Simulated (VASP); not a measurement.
# WSe2 (P1) in VASP: single point with PBE+D3(BJ)

Aim: the single point of WSe2 with PBE+D3(BJ).

All numbers are computed with VASP 6.6.1; they aren't measurements. Logs are shortened: lines on timing, memory, paths and dates and some standing lists are left out, and cuts for length are marked.

## (1) The cell of the first run

The typed cell holds 6 atoms: a = 3.279 Å, b = 3.279 Å, c = 14.046 Å, α = 86.10°, β = 87.21°, γ = 60.00°.

## (2) Single point, PBE+D3(BJ) (the part above a cut slid along it)

INCAR

```
PREC = Accurate
ENCUT = 520
EDIFF = 1E-6
ISMEAR = 0
SIGMA = 0.05
LREAL = False
LASPH = True
NELM = 80
ALGO = Normal
ISIF = 2
LWAVE = False
LCHARG = False
GGA = PE
IVDW = 12
NBANDS = 35
```

KPOINTS

```
regular mesh
0
Gamma
  9 9 2
```

POSCAR

```
WSe2
1.0
   -3.2789854852      0.0000000000      0.0000000000
   -1.6394927426     -2.8396847288      0.0000000000
   -0.6831219761     -0.7099211822     14.0112373504
W Se
2 4
Direct
   -0.0625000000     -0.1875000000      0.7500000000
   -0.0208333333     -0.0625000000      0.2500000000
    0.2608102978      0.1157642268      0.8702764262
    0.3024769645      0.2407642268      0.3702764262
    0.3225230355      0.3009024399      0.1297235738
    0.2808563688      0.1759024399      0.6297235738
```

Potentials or basis: VASP PAW PBE potentials, release 64 (W_sv, Se).

Run with:

```bash
$ cat potpaw_PBE.64/W_sv/POTCAR potpaw_PBE.64/Se/POTCAR > POTCAR
$ mpirun -np 1 vasp_std > vasp.out
```

OUTCAR:

```text
PREC = Accurate
   ENCUT = 520
   EDIFF = 1E-6
   ISMEAR = 0
   LREAL = False
   LASPH = True
   NELM = 80
   ISIF = 2
   GGA = PE
   IVDW = 12
 IVDW          = 12

 ion  position               nearest neighbor table
   1  0.938  0.812  0.750-   6 2.53   3 2.53   6 2.53   3 2.53   3 2.53   6 2.53
   2  0.979  0.938  0.250-   5 2.53   4 2.53   5 2.53   4 2.53   4 2.53   5 2.53
   3  0.261  0.116  0.870-   1 2.53   1 2.53   1 2.53
   4  0.302  0.241  0.370-   2 2.53   2 2.53   2 2.53
   5  0.323  0.301  0.130-   2 2.53   2 2.53   2 2.53
   6  0.281  0.176  0.630-   1 2.53   1 2.53   1 2.53

  LATTYP: Found a triclinic cell.
 ALAT       =     3.2789854852
 B/A-ratio  =     1.7320508076
 C/A-ratio  =     4.8493111312
 COS(alpha) =     0.0148822754
 COS(beta)  =     0.2491762852
 COS(gamma) =     0.8660254038

  Lattice vectors:

 A1 = (   3.2789854852,   0.0000000000,   0.0000000000)
 A2 = (   4.9184782278,  -2.8396847288,   0.0000000000)
 A3 = (   3.9621074613,   6.3892906398, -14.0112373504)

Analysis of symmetry for initial positions (statically):
=====================================================================
 Subroutine PRICEL returns:
 Original cell was already a primitive cell.

 Routine SETGRP: Setting up the symmetry group for a
 triclinic supercell.

 Subroutine GETGRP returns: Found  1 space group operations
 (whereof  1 operations were pure point group operations)
 out of a pool of  2 trial point group operations.

The static configuration has the point symmetry C_1 .

Analysis of symmetry for dynamics (positions and initial velocities):
=====================================================================
 Subroutine PRICEL returns:
 Original cell was already a primitive cell.

 Routine SETGRP: Setting up the symmetry group for a
 triclinic supercell.

 Subroutine GETGRP returns: Found  1 space group operations
 (whereof  1 operations were pure point group operations)
 out of a pool of  2 trial point group operations.

The dynamic configuration has the point symmetry C_1 .

 Subroutine INISYM returns: Found  1 space group operations
 (whereof  1 operations are pure point group operations),
 and found     1 'primitive' translations

----------------------------------------------------------------------------------------

                                     Primitive cell

  volume of cell :     130.4626

  direct lattice vectors                    reciprocal lattice vectors
    -3.278985485  0.000000000  0.000000000    -0.304972378  0.176075884 -0.005947607
    -1.639492743 -2.839684729  0.000000000     0.000000000 -0.352151769 -0.017842821
    -0.683121976 -0.709921182 14.011237350     0.000000000  0.000000000  0.071371284

  length of vectors
     3.278985485  3.278985485 14.045832685     0.352201991  0.352603509  0.071371284

  position of ions in fractional coordinates (direct lattice)
     0.937500000  0.812500000  0.750000000
     0.979166667  0.937500000  0.250000000
     0.260810298  0.115764227  0.870276426
     0.302476965  0.240764227  0.370276426
     0.322523035  0.300902440  0.129723574
     0.280856369  0.175902440  0.629723574

  ion indices of the primitive-cell ions
   primitive index   ion index
                 1           1
                 2           2
                 3           3
                 4           4
                 5           5
                 6           6

----------------------------------------------------------------------------------------

 KPOINTS: regular mesh

Automatic generation of k-mesh.
 Grid dimensions read from file:
 generate k-points for:    9    9    2

 Generating k-lattice:

  Cartesian coordinates                     Fractional coordinates (reciprocal lattice)
    -0.033885820  0.019563987 -0.000660845     0.111111111  0.000000000  0.000000000
     0.000000000 -0.039127974 -0.001982536     0.000000000  0.111111111 -0.000000000
     0.000000000  0.000000000  0.035685642     0.000000000  0.000000000  0.500000000

  Length of vectors
     0.039133555  0.039178168  0.035685642

  Shift w.r.t. Gamma in fractional coordinates (k-lattice)
     0.000000000  0.000000000  0.000000000

 Subroutine IBZKPT returns following result:
 ===========================================

 Found     82 irreducible k-points:

 Following reciprocal coordinates:
            Coordinates               Weight
  0.000000  0.000000  0.000000      1.000000
  0.111111  0.000000  0.000000      2.000000
  0.222222  0.000000  0.000000      2.000000
  0.333333  0.000000  0.000000      2.000000
  0.444444  0.000000  0.000000      2.000000
  0.000000  0.111111  0.000000      2.000000
[... 16 lines left out ...]
 -0.111111  0.222222  0.000000      2.000000
  0.000000  0.333333  0.000000      2.000000
 [... further k-points ...]
   k-points           NKPTS =     82   k-points in BZ     NKDIM =     82   number of bands    NBANDS=     35
   number of dos      NEDOS =    301   number of ions     NIONS =      6
   total plane-waves  NPLWV =  62208
   dimension x,y,z NGX =    24 NGY =   24 NGZ =  108
   dimension x,y,z NGXF=    48 NGYF=   48 NGZF=  216
   ions per type =               2   4
   NGX,Y,Z   is equivalent  to a cutoff of  12.17, 12.17, 12.78 a.u.
   NGXF,Y,Z  is equivalent  to a cutoff of  24.34, 24.34, 25.57 a.u.
 SYSTEM =  unknown system
   PREC   = accura    normal or accurate (medium, high low for compatibility)
   ISTART =      0    job   : 0-new  1-cont  2-samecut
   ICHARG =      2    charge: 1-file 2-atom 10-const
   ISPIN  =      1    spin polarized calculation?
   LNONCOLLINEAR =      F non collinear calculations
   LSORBIT =      F    spin-orbit coupling
   LASPH  =      T    aspherical Exc in radial PAW
   ENCUT  =  520.0 eV  38.22 Ry    6.18 a.u.   6.10  6.10 26.12*2*pi/ulx,y,z
   NELM   =     80;   NELMIN=  2; NELMDL= -5     # of ELM steps
   EDIFF  = 0.1E-05   stopping-criterion for ELM
   LREAL  =      F    real-space projection
   EDIFFG = 0.1E-04   stopping-criterion for IOM
   NSW    =      0    number of steps for IOM
   IBRION =     -1    ionic relax: 0-MD 1-quasi-New 2-CG
   NFREE  =      0    steps in history (QN), initial steepest desc. (CG)
   ISIF   =      2    stress and relaxation
   ISYM   =      2    0-nonsym 1-usesym 2-fastsym
   POTIM  = 0.5000    time-step for ionic-motion
   TEBEG  =    0.0;   TEEND  =   0.0 temperature during run
   PSTRESS=    0.0 pullay stress
   NELECT =      52.0000    total number of electrons
   NUPDOWN=      -1.0000    fix difference up-down
   EMIN   =  10.00;   EMAX   =-10.00  energy-range for DOS
   EFERMI =   0.00;   METHOD = LEGACY
   ISMEAR =     0;   SIGMA  =   0.05  broadening in eV -4-tet -1-fermi 0-gaus
   EFERMI_NEDOS =   21; number of points for ismear=-14 and -15
   IALGO  =     38    algorithm
   IMIX   =      4    mixing-type and parameters
     AMIX     =   0.40;   BMIX     =  1.00
     AMIX_MAG =   1.60;   BMIX_MAG =  1.00
  volume/ion in A,a.u.               =      21.74       146.73
  Fermi-wavevector in a.u.,A,eV,Ry     =   1.204797  2.276736 19.749347  1.451536
  Thomas-Fermi vector in A             =   2.340512
   LORBIT       =      0    0 simple, 1 ext, 2 COOP (PROOUT), +10 PAW based schemes
   GGA     = PE    functional components
   LHFCALC =     F    Hartree Fock is set to
   AEXX    =    0.0000 exact exchange contribution
   IVDW    =    12    specifies the selected vdW correction
   LEPSILON=     F    determine dielectric tensor
   LRPA    =     F    only Hartree local field effects (RPA)
 non-spin polarized calculation
 Gauss-broadening in eV      SIGMA  =   0.05
  energy-cutoff  :      520.00
  volume of cell :      130.46
 maximum number of plane-waves:      3549
   NGX = 13   NGY = 13   NGZ = 53

 number of electron      52.0000009 magnetization

 Free energy of the ion-electron system (eV)
  ---------------------------------------------------
  ext. energy  EPLUGINS =         0.00000000
  ---------------------------------------------------
  free energy    TOTEN  =       -43.13845546 eV

  energy without entropy =      -43.13845546  energy(sigma->0) =      -43.13845546

 E-fermi :   5.6259     XC(G=0): -10.2336

 val. band max:        5.2814630087   @ k =   0.0000   0.0000   0.0000
 cond. band min:       6.6386054730   @ k =  -0.2222   0.1111   0.0000
 fundamental gap:      1.3571424643
 Fermi energy:         5.6259454551

 k-point     1 :       0.0000    0.0000    0.0000
  band No.  band energies     occupation
      1     -68.7969      2.00000
      2     -68.7950      2.00000
      3     -33.0501      2.00000
      4     -33.0480      2.00000
      5     -32.9073      2.00000
      6     -32.9068      2.00000
[... 27 lines left out ...]
     34       8.4384      0.00000
     35       9.9040      0.00000

 k-point     2 :       0.1111    0.0000    0.0000
  band No.  band energies     occupation
      1     -68.7957      2.00000
      2     -68.7937      2.00000
      3     -33.0447      2.00000
      4     -33.0426      2.00000
      5     -32.9354      2.00000
      6     -32.9336      2.00000
[... 27 lines left out ...]
     34       8.5615      0.00000
     35      10.7926      0.00000

 k-point     3 :       0.2222    0.0000    0.0000
  band No.  band energies     occupation
      1     -68.7925      2.00000
      2     -68.7905      2.00000
      3     -33.0310      2.00000
      4     -33.0290      2.00000
      5     -33.0067      2.00000
      6     -33.0049      2.00000
[... 27 lines left out ...]
     34       9.1202      0.00000
     35      11.4236      0.00000
[... 723 lines left out ...]
 k-point    23 :      -0.1111    0.2222    0.0000
  band No.  band energies     occupation
      1     -68.7901      2.00000
      2     -68.7881      2.00000
      3     -33.0524      2.00000
      4     -33.0509      2.00000
      5     -33.0205      2.00000
      6     -33.0185      2.00000
[... 27 lines left out ...]
     34       9.6649      0.00000
     35      11.8584      0.00000

 k-point    24 :       0.0000    0.3333    0.0000
  band No.  band energies     occupation
      1     -68.7889      2.00000
      2     -68.7869      2.00000
      3     -33.0866      2.00000
      4     -33.0850      2.00000
      5     -33.0154      2.00000
      6     -33.0134      2.00000
[... 27 lines left out ...]
     34       9.5399      0.00000
     35      10.9547      0.00000

 [... further k-points ...]

------------------------ aborting loop because EDIFF is reached ----------------------------------------

 Edisp (eV)   -2.59284

 E8    (eV) :    -1.1564

  FORCE on cell =-STRESS in cart. coord.  units (eV):
  Direction    XX          YY          ZZ          XY          YZ          ZX
  --------------------------------------------------------------------------------------
  -------------------------------------------------------------------------------------
  Total       0.21389     0.22115    -0.07392     0.02796    -0.11592    -0.11613
  in kB       2.62670     2.71592    -0.90784     0.34339    -1.42353    -1.42621
  external pressure =        1.48 kB  Pullay stress =        0.00 kB

 VOLUME and BASIS-vectors are now :
 -----------------------------------------------------------------------------
  energy-cutoff  :      520.00
  volume of cell :      130.46
      direct lattice vectors                 reciprocal lattice vectors
    -3.278985485  0.000000000  0.000000000    -0.304972378  0.176075884 -0.005947607
    -1.639492743 -2.839684729  0.000000000     0.000000000 -0.352151769 -0.017842821
    -0.683121976 -0.709921182 14.011237350     0.000000000  0.000000000  0.071371284

 POSITION                                       TOTAL-FORCE (eV/Angst)
 -----------------------------------------------------------------------------------
     -4.91848     -2.83968     10.50843         0.006288      0.005718      0.016816
     -4.91848     -2.83968      3.50281        -0.005382     -0.005933     -0.015334
     -1.63949     -0.94656     12.19365         0.020212      0.021800      0.118460
     -1.63949     -0.94656      5.18803         0.001150      0.000358      0.046510
     -1.63949     -0.94656      1.81759        -0.022593     -0.021322     -0.119481
     -1.63949     -0.94656      8.82321         0.000325     -0.000621     -0.046971
 -----------------------------------------------------------------------------------
    total drift:                               -0.000042     -0.000085     -0.000014

  FREE ENERGIE OF THE ION-ELECTRON SYSTEM (eV)
  ---------------------------------------------------
  free  energy   TOTEN  =       -45.7312949415 eV

  energy  without entropy=      -45.7312949415  energy(sigma->0) =      -45.73129494
```

Wall time 4.8 min (1 thread of Intel Xeon Platinum 8488C (Sapphire Rapids), shared host); peak memory 0.45 GiB.

What came out:

```yaml
Free_energy: -45.7313 eV
Pressure: 0.1 GPa
Largest_force: 0.123 eV/Å
Band_gap_on_the_k_mesh: 1.36 eV (least direct gap 1.65 eV)
Dispersion_energy_per_atom: -0.432 eV
```

Forces on the atoms (eV/Å):
```
W    0.006  0.006  0.017
W   -0.005 -0.006 -0.015
Se   0.020  0.022  0.118
Se   0.001  0.000  0.047
Se  -0.023 -0.021 -0.119
Se   0.000 -0.001 -0.047
```

Levels at points of the mesh, in eV from the valence-band top:
```tsv
k point	band 23	band 24	band 25	band 26	band 27	band 28	band 29	band 30
(0.00, 0.00, 0.00)	-1.21	-1.20	-0.88	0.00	2.92	2.93	2.96	2.99
(0.00, 0.00, 0.50)	-1.21	-1.20	-0.27	-0.24	2.92	2.93	2.96	2.98
```

Caveat: the cell differs from its parent crystal (the part above a cut slid along it); spin-orbit coupling is left out, which moves the levels of the heavy elements.
